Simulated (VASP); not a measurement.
BiTe, 4 atoms in the cell. Symmetry: P6_3/mmc, No. 194, hexagonal system. The conventional cell has a = 4.195 Å, b = 4.195 Å, c = 8.712 Å, α = 90.00°, β = 90.00°, γ = 120.00°. Within 4.3 Å of Bi (site symmetry -6m2) lie 6 Te at 3.26 Å and 6 Bi at 4.19 Å. Within 4.4 Å of Te (site symmetry -3m) lie 6 Bi at 3.26 Å and 8 Te at 4.19 to 4.36 Å. 

```yaml
Program: VASP 6.6.1
Task: single point
Functional: LDA
Potentials_or_basis: VASP PAW LDA potentials, release 64 (Bi_d, Te)
Cutoff: 520 eV
k_mesh: 8 × 8 × 6
Occupations: gaussian, width 0.05 eV
Spin: no spin polarisation
Dipole_correction: no
Further_INCAR_settings: ALGO = Normal; EDIFF = 1e-06; NBANDS = 29
```

Potentials or basis: VASP PAW LDA potentials, release 64 (Bi_d, Te).

Launch:

```bash
$ cat potpaw_LDA.64/Bi_d/POTCAR potpaw_LDA.64/Te/POTCAR > POTCAR
$ mpirun -np 1 vasp_std > vasp.out
```

Hardware: 1 thread of Intel(R) Xeon(R) Platinum 8559C (Emerald Rapids), with other jobs on the host.

Q: How long does it take, and how much memory?

A: Run time: 2 min on 1 thread of Intel(R) Xeon(R) Platinum 8559C (Emerald Rapids), on a shared host, peak memory 0.28 GiB. Counts: scf iterations 14, k points 40.
